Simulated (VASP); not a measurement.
# Si12N16F (a cell with a defect) in VASP: notebook

Aim: see how the results for Si12N16F (a cell with a defect) move with the level of theory and the settings. Levels: r2SCANh, PBE. Tasks: single point.

Everything below comes from runs of VASP 6.6.1. Logs are shortened: lines on timing, memory, paths and dates and some standing lists are left out, and cuts for length are marked.

## (1) The cell of the first run

The cell holds a defect, 29 atoms: a = 7.663 Å, b = 7.663 Å, c = 5.852 Å, α = 90.00°, β = 90.00°, γ = 120.00°.

## (2) Single point, r2SCANh

The input, POSCAR:

```
Si12N16F
1.0
    7.6633883300      0.0000000000      0.0000000000
   -3.8316941700      6.6366889800      0.0000000000
    0.0000000000      0.0000000000      5.8522780000
Si N F
12 16 1
Direct
    0.2312957200      0.8268953900      0.3716272500
    0.4177043200      0.2385621900      0.1210633100
    0.8397258100      0.6399816800      0.1214661100
    0.1771057700      0.4054981400      0.3708038400
    0.5905207500      0.7729257100      0.3699529800
    0.7718747500      0.1872780600      0.1210445700
    0.2313023700      0.8270908800      0.8704540400
    0.4050889400      0.2301170800      0.6210345700
    0.8260206700      0.5962727700      0.6212031300
    0.1770752700      0.4053814500      0.8712275500
    0.5903874200      0.7728021900      0.8718045200
    0.7715715500      0.1772549100      0.6210404900
    0.3306605900      0.6671306800      0.3797473300
    0.6785813900      0.3529143900      0.1210348800
    0.9700708000      0.6653570500      0.3771427900
    0.3216421300      0.9708567400      0.1210395900
    0.6230067200      0.6707170100      0.1208481200
    0.3301777400      0.2950579900      0.3714059800
    0.0376690400      0.3367683300      0.1209921500
    0.7033990200      0.0381922000      0.3693641500
    0.3304467400      0.6670904800      0.8621488900
    0.6659893400      0.3345580900      0.6213243300
    0.9699207800      0.6669507900      0.8654778400
    0.2969838400      0.9687494200      0.6209573800
    0.6758590900      0.7134609200      0.6208531700
    0.3299685400      0.2948092800      0.8706938500
    0.0349459100      0.3251939400      0.6210333000
    0.7036483900      0.0380964600      0.8727110100
   -0.0341307300     -0.0828747000      0.1237349800
```

The input, INCAR.step1:

```
SYSTEM = Si12N16F
  PREC = Accurate
  ENCUT = 580
  EDIFF = 1E-5
  ISMEAR = -1
  SIGMA = 0.01
  LREAL = .FALSE.
  LASPH = .TRUE.
  NELM = 120
  ALGO = Normal
  ISIF = 2
  LWAVE = .TRUE.
  LCHARG = .FALSE.
  GGA = PE
  NELECT = 136.0
  NBANDS = 88
  GGA_COMPAT = .FALSE.
```

The input, INCAR.step2:

```
SYSTEM = Si12N16F
  PREC = Accurate
  ENCUT = 580
  EDIFF = 1E-6
  ISMEAR = -1
  SIGMA = 0.01
  LREAL = .FALSE.
  LASPH = .TRUE.
  NELM = 120
  ALGO = Normal
  ISIF = 2
  LWAVE = .FALSE.
  LCHARG = .FALSE.
  METAGGA = R2SCAN
  LHFCALC = .TRUE.
  AEXX = 0.1
  LMIXTAU = .TRUE.
  PRECFOCK = Fast
  ISTART = 1
  NELECT = 136.0
  NBANDS = 88
  GGA_COMPAT = .FALSE.
```

The input, KPOINTS:

```
regular mesh
0
G
  1 1 1
  0 0 0
```

Potentials or basis: VASP PAW PBE potentials, release 64 (Si, N, F).

The run is started by

```bash
$ cat potpaw_PBE.64/Si/POTCAR potpaw_PBE.64/N/POTCAR potpaw_PBE.64/F/POTCAR > POTCAR
$ cp INCAR.step1 INCAR
$ mpirun -np 1 vasp_gam > vasp.out
$ cp INCAR.step2 INCAR
$ mpirun -np 1 vasp_gam > vasp.out
```

OUTCAR:

```text
SYSTEM = Si12N16F
   PREC = Accurate
   ENCUT = 580
   EDIFF = 1E-6
   ISMEAR = -1
   LREAL = .FALSE.
   LASPH = .TRUE.
   NELM = 120
   ISIF = 2
   METAGGA = R2SCAN
   LHFCALC = .TRUE.
   AEXX = 0.1
   PRECFOCK = Fast
   ISTART = 1
   NELECT = 136.0

 ion  position               nearest neighbor table
   1  0.231  0.827  0.372-  13 1.74  24 1.74  15 1.75  16 1.76   7 2.92   7 2.93   5 2.98   3 2.98
                             4 3.04   8 3.06   9 3.07   2 3.10
   2  0.418  0.239  0.121-  14 1.74  18 1.75  26 1.75  16 1.80   8 2.93   8 2.93   6 2.93  10 3.09
                             4 3.09   7 3.10   1 3.10
   3  0.840  0.640  0.121-  23 1.75  15 1.76  17 1.79  29 1.84  14 1.91   9 2.94   9 2.94   5 2.96
                            11 2.96   1 2.98   7 2.99
   4  0.177  0.405  0.371-  19 1.73  27 1.74  13 1.75  18 1.76  10 2.92  10 2.93   5 3.01   1 3.04
                             8 3.06   6 3.06  12 3.07   2 3.09
   5  0.591  0.773  0.370-  17 1.73  13 1.74  25 1.76  20 1.77  11 2.92  11 2.94   3 2.96   1 2.98
                             4 3.01  12 3.06   9 3.11   6 3.12
   6  0.772  0.187  0.121-  14 1.74  20 1.76  28 1.76  19 1.77  12 2.93  12 2.93   2 2.93  10 3.06
                             4 3.06   5 3.12  11 3.12
   7  0.231  0.827  0.870-  21 1.74  24 1.74  23 1.75  16 1.76   1 2.92   1 2.93  11 2.98   3 2.99
                            10 3.05   8 3.05   9 3.07   2 3.10
   8  0.405  0.230  0.621-  18 1.73  26 1.73  22 1.74  24 1.74   2 2.93   2 2.93  12 3.03   9 3.04
                             7 3.05   1 3.06  10 3.06   4 3.06
   9  0.826  0.596  0.621-  15 1.72  23 1.72  22 1.75  25 1.78   3 2.94   3 2.94  12 3.02   8 3.04
                             7 3.07   1 3.07  11 3.11   5 3.11
  10  0.177  0.405  0.871-  19 1.73  27 1.74  21 1.75  26 1.76   4 2.92   4 2.93  11 3.01   7 3.05
                             8 3.06   6 3.06  12 3.07   2 3.09
  11  0.590  0.773  0.872-  17 1.73  21 1.74  25 1.76  28 1.77   5 2.92   5 2.94   3 2.96   7 2.98
                            10 3.01  12 3.06   9 3.11   6 3.12
  12  0.772  0.177  0.621-  20 1.74  28 1.74  27 1.75  22 1.76   6 2.93   6 2.93   9 3.02   8 3.03
                            11 3.06   5 3.06  10 3.07   4 3.07
  13  0.331  0.667  0.380-   5 1.74   1 1.74   4 1.75
  14  0.679  0.353  0.121-   2 1.74   6 1.74   3 1.91
  15  0.970  0.665  0.377-   9 1.72   1 1.75   3 1.76
  16  0.322  0.971  0.121-   7 1.76   1 1.76   2 1.80
  17  0.623  0.671  0.121-  11 1.73   5 1.73   3 1.79
  18  0.330  0.295  0.371-   8 1.73   2 1.75   4 1.76
[... 8 lines left out ...]
  27  0.035  0.325  0.621-  10 1.74   4 1.74  12 1.75
  28  0.704  0.038  0.873-  12 1.74   6 1.76  11 1.77
  29  0.966  0.917  0.124-   3 1.84

  LATTYP: Found a hexagonal cell.
 ALAT       =     7.6633883300
 C/A-ratio  =     0.7636671597

  Lattice vectors:

 A1 = (   7.6633883300,   0.0000000000,   0.0000000000)
 A2 = (  -3.8316941700,   6.6366889800,   0.0000000000)
 A3 = (   0.0000000000,   0.0000000000,   5.8522780000)

Analysis of symmetry for initial positions (statically):
=====================================================================
 Subroutine PRICEL returns:
 Original cell was already a primitive cell.

 Routine SETGRP: Setting up the symmetry group for a
 hexagonal supercell.

 Subroutine GETGRP returns: Found  1 space group operations
 (whereof  1 operations were pure point group operations)
 out of a pool of 24 trial point group operations.

The static configuration has the point symmetry C_1 .

Analysis of symmetry for dynamics (positions and initial velocities):
=====================================================================
 Subroutine PRICEL returns:
 Original cell was already a primitive cell.

 Routine SETGRP: Setting up the symmetry group for a
 hexagonal supercell.

 Subroutine GETGRP returns: Found  1 space group operations
 (whereof  1 operations were pure point group operations)
 out of a pool of 24 trial point group operations.

The dynamic configuration has the point symmetry C_1 .

 Subroutine INISYM returns: Found  1 space group operations
 (whereof  1 operations are pure point group operations),
 and found     1 'primitive' translations

----------------------------------------------------------------------------------------

                                     Primitive cell

  volume of cell :     297.6441

  direct lattice vectors                    reciprocal lattice vectors
     7.663388330  0.000000000  0.000000000     0.130490582  0.075338772  0.000000000
    -3.831694170  6.636688980  0.000000000     0.000000000  0.150677545  0.000000000
     0.000000000  0.000000000  5.852278000     0.000000000  0.000000000  0.170873632

  length of vectors
     7.663388330  7.663388339  5.852278000     0.150677545  0.150677545  0.170873632

  position of ions in fractional coordinates (direct lattice)
     0.231295720  0.826895390  0.371627250
     0.417704320  0.238562190  0.121063310
     0.839725810  0.639981680  0.121466110
     0.177105770  0.405498140  0.370803840
     0.590520750  0.772925710  0.369952980
     0.771874750  0.187278060  0.121044570
[... 21 lines left out ...]
     0.703648390  0.038096460  0.872711010
     0.965869270  0.917125300  0.123734980

  ion indices of the primitive-cell ions
   primitive index   ion index
                 1           1
                 2           2
                 3           3
                 4           4
                 5           5
                 6           6
[... 21 lines left out ...]
                28          28
                29          29

----------------------------------------------------------------------------------------

 KPOINTS: regular mesh

Automatic generation of k-mesh.
 Grid dimensions read from file:
 generate k-points for:    1    1    1

 Generating k-lattice:

  Cartesian coordinates                     Fractional coordinates (reciprocal lattice)
     0.130490582  0.075338772  0.000000000     1.000000000  0.000000000  0.000000000
     0.000000000  0.150677545  0.000000000     0.000000000  1.000000000  0.000000000
     0.000000000  0.000000000  0.170873632     0.000000000  0.000000000  1.000000000

  Length of vectors
     0.150677545  0.150677545  0.170873632

  Shift w.r.t. Gamma in fractional coordinates (k-lattice)
     0.000000000  0.000000000  0.000000000

 Subroutine IBZKPT returns following result:
 ===========================================

 Found      1 irreducible k-points:

 Following reciprocal coordinates:
            Coordinates               Weight
  0.000000  0.000000  0.000000      1.000000
   k-points           NKPTS =      1   k-points in BZ     NKDIM =      1   number of bands    NBANDS=     88
   number of dos      NEDOS =    301   number of ions     NIONS =     29
   total plane-waves  NPLWV = 172800
   dimension x,y,z NGX =    60 NGY =   60 NGZ =   48
   dimension x,y,z NGXF=   120 NGYF=  120 NGZF=   96
   ions per type =              12  16   1
   NGX,Y,Z   is equivalent  to a cutoff of  13.02, 13.02, 13.64 a.u.
   NGXF,Y,Z  is equivalent  to a cutoff of  26.03, 26.03, 27.27 a.u.
 SYSTEM =  Si12N16F
   PREC   = accura    normal or accurate (medium, high low for compatibility)
   ISTART =      1    job   : 0-new  1-cont  2-samecut
   ICHARG =      0    charge: 1-file 2-atom 10-const
   ISPIN  =      1    spin polarized calculation?
   LNONCOLLINEAR =      F non collinear calculations
   LSORBIT =      F    spin-orbit coupling
   LASPH  =      T    aspherical Exc in radial PAW
   ENCUT  =  580.0 eV  42.63 Ry    6.53 a.u.  15.05 15.05 11.49*2*pi/ulx,y,z
   NELM   =    120;   NELMIN=  2; NELMDL=  0     # of ELM steps
   EDIFF  = 0.1E-05   stopping-criterion for ELM
   LREAL  =      F    real-space projection
   EDIFFG = 0.1E-04   stopping-criterion for IOM
   NSW    =      0    number of steps for IOM
   IBRION =     -1    ionic relax: 0-MD 1-quasi-New 2-CG
   NFREE  =      0    steps in history (QN), initial steepest desc. (CG)
   ISIF   =      2    stress and relaxation
   ISYM   =      3    0-nonsym 1-usesym 2-fastsym
   POTIM  = 0.5000    time-step for ionic-motion
   TEBEG  =    0.0;   TEEND  =   0.0 temperature during run
   PSTRESS=    0.0 pullay stress
   NELECT =     136.0000    total number of electrons
   NUPDOWN=      -1.0000    fix difference up-down
   EMIN   =  10.00;   EMAX   =-10.00  energy-range for DOS
   EFERMI =   0.00;   METHOD = LEGACY
   ISMEAR =    -1;   SIGMA  =   0.01  broadening in eV -4-tet -1-fermi 0-gaus
   EFERMI_NEDOS =   21; number of points for ismear=-14 and -15
   IALGO  =     38    algorithm
   IMIX   =      1    mixing-type and parameters
     AMIX     =   0.40;   BMIX     =  1.00
     AMIX_MAG =   1.60;   BMIX_MAG =  1.00
  volume/ion in A,a.u.               =      10.26        69.26
  Fermi-wavevector in a.u.,A,eV,Ry     =   1.260923  2.382800 21.632283  1.589928
  Thomas-Fermi vector in A             =   2.394409
   LORBIT       =      0    0 simple, 1 ext, 2 COOP (PROOUT), +10 PAW based schemes
   METAGGA = R2SCAN    functional components
   LHFCALC =     T    Hartree Fock is set to
   PRECFOCK=fast      Normal, Fast or Accurate (Low or Medium for compatibility)
   ENCUT4O =  -1.0   cutoff for four orbital integrals eV
   NKREDX  =     1    reduce k-point grid by
   NKREDY  =     1    reduce k-point grid by
   NKREDZ  =     1    reduce k-point grid by
   AEXX    =    0.1000 exact exchange contribution
   HFSCREEN=    0.0000 screening length (either q_TF or 0.3 A-1)
   HFSCREENC=   0.0000 screening length for correlation (either q_TF or 0.3 A-1)
   ENCUTFOCK=  -1.0 apply spherical cutoff to Coloumb kernel
   IVDW    =     0    specifies the selected vdW correction
   LEPSILON=     F    determine dielectric tensor
   LRPA    =     F    only Hartree local field effects (RPA)
 non-spin polarized calculation
  energy-cutoff  :      580.00
  volume of cell :      297.64
 maximum number of plane-waves:      4704
  NGX = 32; NGY = 32; NGZ = 24

 number of electron     136.0000008 magnetization

 Free energy of the ion-electron system (eV)
  ---------------------------------------------------
  ext. energy  EPLUGINS =         0.00000000
  ---------------------------------------------------
  free energy    TOTEN  =      -300.42373411 eV

  energy without entropy =     -300.42373411  energy(sigma->0) =     -300.42373411

 E-fermi :   6.3260     XC(G=0): -10.4841

 val. band max:        6.0217670956   @ k =   0.0000   0.0000   0.0000
 cond. band min:      11.6526050802   @ k =   0.0000   0.0000   0.0000
 fundamental gap:      5.6308379846
 Fermi energy:         6.3260054344

 k-point     1 :       0.0000    0.0000    0.0000
  band No.  band energies     occupation
      1     -18.0942      2.00000
      2     -13.4369      2.00000
      3     -12.0188      2.00000
      4     -11.9688      2.00000
      5     -11.3567      2.00000
      6     -11.2720      2.00000
[... 72 lines left out ...]
     79      13.4895      0.00000
     80      14.5606      0.00000
 [bands above 80 left out]

------------------------ aborting loop because EDIFF is reached ----------------------------------------

  FORCE on cell =-STRESS in cart. coord.  units (eV):
  Direction    XX          YY          ZZ          XY          YZ          ZX
  --------------------------------------------------------------------------------------
  -------------------------------------------------------------------------------------
  Total       -3.5484261    -17.8214479     17.8178767      1.6366398     -0.0436784      0.0211208
  in kB      -19.1006919    -95.9304142     95.9111913      8.8098082     -0.2351147      0.1136905
  external PRESSURE =      -6.3733049 kB  Pullay stress =       0.0000000 kB

 VOLUME and BASIS-vectors are now :
 -----------------------------------------------------------------------------
  energy-cutoff  :      580.00
  volume of cell :      297.64
      direct lattice vectors                 reciprocal lattice vectors
     7.663388330  0.000000000  0.000000000     0.130490582  0.075338772  0.000000000
    -3.831694170  6.636688980  0.000000000     0.000000000  0.150677545  0.000000000
     0.000000000  0.000000000  5.852278000     0.000000000  0.000000000  0.170873632

 POSITION                                       TOTAL-FORCE (eV/Angst)
 -----------------------------------------------------------------------------------
     -1.39590      5.48785      2.17487         0.006626     -0.052496      0.019695
      2.28693      1.58326      0.70850        -0.012110     -0.054315      0.000511
      3.98293      4.24736      0.71085        -0.007232      0.047360     -0.001629
     -0.19651      2.69117      2.17005         0.021785     -0.030173     -0.010214
      1.56377      5.12967      2.16507        -0.054163     -0.028159     -0.028355
      5.19758      1.24291      0.70839         0.092331      0.048545     -0.000140
[... 21 lines left out ...]
      5.24636      0.25283      5.10735        -0.018859      0.031266     -0.007450
      3.88769      6.08668      0.72413         0.011979     -0.175407     -0.006475
 -----------------------------------------------------------------------------------
    total drift:                               -0.000769      0.001035      0.009824

  FREE ENERGIE OF THE ION-ELECTRON SYSTEM (eV)
  ---------------------------------------------------
  free  energy   TOTEN  =      -300.4237341125 eV

  energy  without entropy=     -300.4237341125  energy(sigma->0) =     -300.42373411
```

It took 6 min on 1 thread of Intel Xeon 8481C, shared host; peak memory 0.5 GiB.

Results:

```
Free energy   : -300.4237 eV
Largest force : 0.378 eV/Å
```

Forces in eV/Å, atoms in the order of the input:
```
Si   0.007 -0.052  0.020
Si  -0.012 -0.054  0.001
Si  -0.007  0.047 -0.002
Si   0.022 -0.030 -0.010
Si  -0.054 -0.028 -0.028
Si   0.092  0.049  0.000
Si   0.003 -0.051 -0.019
Si   0.012 -0.060  0.000
Si   0.030  0.005  0.000
Si   0.020 -0.029  0.010
Si  -0.051 -0.027  0.029
Si   0.036  0.039  0.000
N    0.014  0.014 -0.030
N   -0.047 -0.202  0.001
N   -0.105  0.098 -0.015
N   -0.141 -0.090  0.000
N    0.154  0.345  0.003
N    0.060  0.011  0.011
N    0.044  0.024  0.001
N   -0.016  0.031  0.007
N    0.016  0.013  0.032
N    0.006 -0.014  0.000
N   -0.096  0.086  0.014
N    0.021 -0.025  0.000
N   -0.060 -0.029  0.000
N    0.060  0.013 -0.010
N   -0.002  0.062  0.000
N   -0.019  0.031 -0.007
F    0.012 -0.175 -0.006
```

Levels at points of the mesh, in eV from the Fermi level:
| k point | band 64 | band 65 | band 66 | band 67 | band 68 | band 69 | band 70 | band 71 | band 72 | band 73 |
| --- | --- | --- | --- | --- | --- | --- | --- | --- | --- | --- |
| (0.00, 0.00, 0.00) | -1.20 | -1.03 | -0.78 | -0.72 | -0.30 | 5.33 | 5.64 | 5.68 | 5.74 | 5.87 |

Caveat: the k points lie up to 1.07 Å⁻¹ apart, too coarse for converged energies, forces and pressures; the cell carries a net charge on a neutralising background, which shifts energy and pressure; the cell is charged against a uniform background, so pressure and absolute levels hang on convention; the PAW data sets were made with another functional, which shifts forces and pressure a little.

## (3) Single point, PBE

The input, INCAR:

```
SYSTEM = Si12N16F
PREC = Accurate
ENCUT = 520
EDIFF = 1E-6
ISMEAR = -1
SIGMA = 0.01
LREAL = .False.
LASPH = .True.
NELM = 120
ALGO = Normal
ISIF = 2
LWAVE = .False.
LCHARG = .False.
GGA = PE
NELECT = 136.0
NBANDS = 88
GGA_COMPAT = .False.
```

The input, KPOINTS:

```
regular mesh
0
Gamma
  1 1 1
  0 0 0
```

The input, POSCAR:

```
Si12N16F
1.0
    7.6633883300      0.0000000000      0.0000000000
   -3.8316941700      6.6366889800      0.0000000000
    0.0000000000      0.0000000000      5.8522780000
Si N F
12 16 1
Direct
    0.2369807537      0.8198622862      0.3712561160
    0.4039397797      0.2272337915      0.1214706478
    0.8252293270      0.5942806740      0.1206583146
    0.1858171980      0.4144277377      0.3712330481
    0.6384225605      0.7990235818      0.3710355181
    0.7713430226      0.1811204358      0.1223759363
    0.2283991606      0.8238223934      0.8712542364
    0.4038682912      0.2272886381      0.6211095919
    0.8254019623      0.5945961928      0.6218804028
    0.1756633568      0.4044358577      0.8712752538
    0.5946017681      0.7689139894      0.8711766598
    0.7713309659      0.1813066732      0.6204247303
    0.3513107869      0.6732885952      0.3711624772
    0.6654627315      0.3351152972      0.1125144773
    0.9692091150      0.6477267524      0.3712374908
    0.2933789118      0.9636843039      0.1208473008
    0.6640709842      0.6943022362      0.1152436709
    0.3351044981      0.2979146689      0.3712422752
    0.0366142901      0.3335826052      0.1229851008
    0.6691070433      0.0464471065      0.3714466401
    0.3328793992      0.6673883639      0.8710681550
    0.6654405535      0.3353199173      0.6302063914
    0.9670066066      0.6703737381      0.8713215606
    0.2929478546      0.9636933446      0.6216399836
    0.6646208246      0.6950164478      0.6269809807
    0.3236134323      0.2890834580      0.8713342052
    0.0366110286      0.3332047059      0.6195170496
    0.7122004287      0.0363542725      0.8713810246
   -0.0842034277     -0.0503663801      0.3699954103
```

Potentials or basis: VASP PAW PBE potentials, release 64 (Si, N, F).

The run is started by

```bash
$ cat potpaw_PBE.64/Si/POTCAR potpaw_PBE.64/N/POTCAR potpaw_PBE.64/F/POTCAR > POTCAR
$ mpirun -np 1 vasp_gam > vasp.out
```

Run time: 52 s. Hardware: 1 thread of Intel Xeon 8481C, shared host; peak memory 0.4 GiB.

Results (log left out):

- Free energy: -220.0621 eV
- Largest force: 0.093 eV/Å

Forces on the atoms (eV/Å):
```
Si  -0.019 -0.015 -0.003
Si  -0.020 -0.013  0.006
Si   0.020 -0.007  0.004
Si  -0.005 -0.035 -0.001
Si  -0.073 -0.058  0.003
Si   0.008  0.007 -0.024
Si  -0.008  0.000  0.000
Si  -0.020 -0.019 -0.007
Si   0.018 -0.027 -0.008
Si  -0.005 -0.005 -0.002
Si  -0.005  0.010  0.002
Si   0.012 -0.013  0.020
N    0.012  0.007  0.006
N    0.001  0.011  0.001
N   -0.006  0.011  0.006
N    0.000  0.006  0.001
N   -0.010  0.021  0.015
N    0.014  0.006  0.004
N   -0.002 -0.003 -0.003
N    0.045 -0.009 -0.002
N    0.004  0.001  0.000
N    0.007  0.014 -0.004
N    0.007  0.017 -0.002
N    0.014  0.003  0.001
N    0.002  0.024 -0.016
N    0.004  0.006 -0.004
N   -0.006  0.010  0.007
N   -0.012 -0.002 -0.002
F    0.025  0.052  0.002
```

Levels at points of the mesh, in eV from the Fermi level:
```csv
k point,band 64,band 65,band 66,band 67,band 68,band 69,band 70,band 71,band 72,band 73
"(0.00, 0.00, 0.00)",-1.12,-0.94,-0.77,-0.66,-0.26,3.77,4.13,4.21,4.25,4.37
```

Caveat: the k points lie up to 1.07 Å⁻¹ apart, too coarse for converged energies, forces and pressures; the cell carries a net charge on a neutralising background, which shifts energy and pressure; the cell is charged against a uniform background, so pressure and absolute levels hang on convention.
